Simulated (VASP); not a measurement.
A run of VASP 6.6.1 is set up as follows.

Contents of INCAR:

```
SYSTEM = BaO6
ALGO     = Normal         ! electronic algorithm
EDIFF    = 1E-6           ! SCF threshold, eV
ENCUT    = 520            ! plane-wave cutoff, eV
GGA      = PE             ! functional
ISIF     = 2              ! what is computed and relaxed
ISMEAR   = 0              ! smearing method
LASPH    = .True.         ! aspherical terms in the spheres
LCHARG   = .False.        ! write CHGCAR
LREAL    = .False.        ! projectors in reciprocal space
LWAVE    = .False.        ! write WAVECAR
NBANDS   = 32             ! bands
NELM     = 100            ! most SCF steps
PREC     = Accurate       ! precision mode
SIGMA    = 0.1            ! smearing width, eV
```

KPOINTS

```
k-points
0
Gamma
  4 4 4
  0 0 0
```

POSCAR

```
BaO6
1.0
    4.8254597491      0.0000000000      0.0000000000
    0.0000000000      4.8254597491      0.0000000000
    0.0000000000      0.0000000000      4.8254597491
Ba O
1 6
Direct
    0.0000000000      0.0000000000      0.0000000000
    0.5000000000      0.5000000000      0.1354278065
    0.5000000000      0.5000000000      0.8645721935
    0.1354278065      0.5000000000      0.5000000000
    0.8645721935      0.5000000000      0.5000000000
    0.5000000000      0.1354278065      0.5000000000
    0.5000000000      0.8645721935      0.5000000000
```

Potentials or basis: VASP PAW PBE potentials, release 64 (Ba_sv, O).

Run with:

```sh
$ cat potpaw_PBE.64/Ba_sv/POTCAR potpaw_PBE.64/O/POTCAR > POTCAR
$ mpirun -np 1 vasp_std > vasp.out
```

Task: Predict the band gap on the k mesh.

Result: Zero (bands 23 and 24 overlap by 1.14 eV).

Task: Estimate the pressure.

Result: 0.6 GPa.

Forces in eV/Å, atoms in the order of the input:
```
Ba   0.000  0.000  0.000
O    0.000  0.000  0.569
O    0.000  0.000 -0.569
O    0.569  0.000  0.000
O   -0.569  0.000  0.000
O    0.000  0.569  0.000
O    0.000 -0.569  0.000
```

Caveat: spin-orbit coupling is left out, which moves the levels of the heavy elements.

The PBE single point behind this (7 atoms in its input) took 25 s of wall time on one MPI rank of Intel Xeon Platinum 8259CL (Skylake/Cascade Lake). The host was shared, so the time is rough.
